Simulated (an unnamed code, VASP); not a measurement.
One calculation of InP3, two programs

```xyz
8
Lattice="3.6904 2.1306 3.2381 -3.6904 2.1306 3.2381 0.0000 -4.2613 3.2381" Properties=species:S:1:pos:R:3 pbc="T T T"
In    0.0000    0.0000    2.6678
In    0.0000    0.0000    7.0465
P     2.0264   -1.1977    5.9235
P     0.0240    2.3538    5.9235
P    -2.0504   -1.1561    5.9235
P    -2.0504    1.1561    3.7907
P     2.0264    1.1977    3.7907
P     0.0240   -2.3538    3.7907
```

Change from the starting cell: mode 4 frozen in at +0.000 Å and mode 19 at -0.024 Å (largest displacements).

Alike in both runs: task single point; functional LDA; k mesh 9 × 9 × 9; occupations gaussian, width 0.15 eV; no spin polarisation.

|  | VASP | unnamed code |
| --- | --- | --- |
| version | VASP 6.6.1 | unnamed code |
| potentials or method | VASP PAW LDA potentials, release 64 (In_d, P) | scalar-relativistic, plane waves, PAW |
| plane-wave cutoff (eV) | 500 | 420 |
| valence electrons in the cell | 56 | 56 |

The unnamed code gave:

| Quantity | Value |
| --- | --- |
| gap on the k mesh at the Fermi level (eV) | none |
| pressure (GPa) | 0.1 |
| rms of the force components (eV/Å) | 0.210 |

Task: What did VASP give for the same quantities?

Result: gap on the k mesh at the Fermi level (eV): none; pressure (GPa): 0.0; rms of the force components (eV/Å): 0.206.

The unnamed code warns that its potentials were made for another functional, while VASP's fit it. LDA's correlation is that of Perdew and Zunger in VASP and of Perdew and Wang (1992) in the unnamed code. Atom by atom the forces differ by 0.023 eV/Å (rms over components). A gap of «none» marks a metal or a gap that the smearing closes.

Time and hardware:

- unnamed code: 14 s of wall time on 4 threads of an Arm Neoverse V1, started by `dft run input.yaml --threads 4 --pin off --max-ram 8192MiB --backend cpu --events-out ev --progress --plain --runs-dir out`.

Each run was timed once on a host shared with other jobs, which can slow it. A time includes anything else that the run computed. The unnamed code was a development build. These times show the scale of the cost.
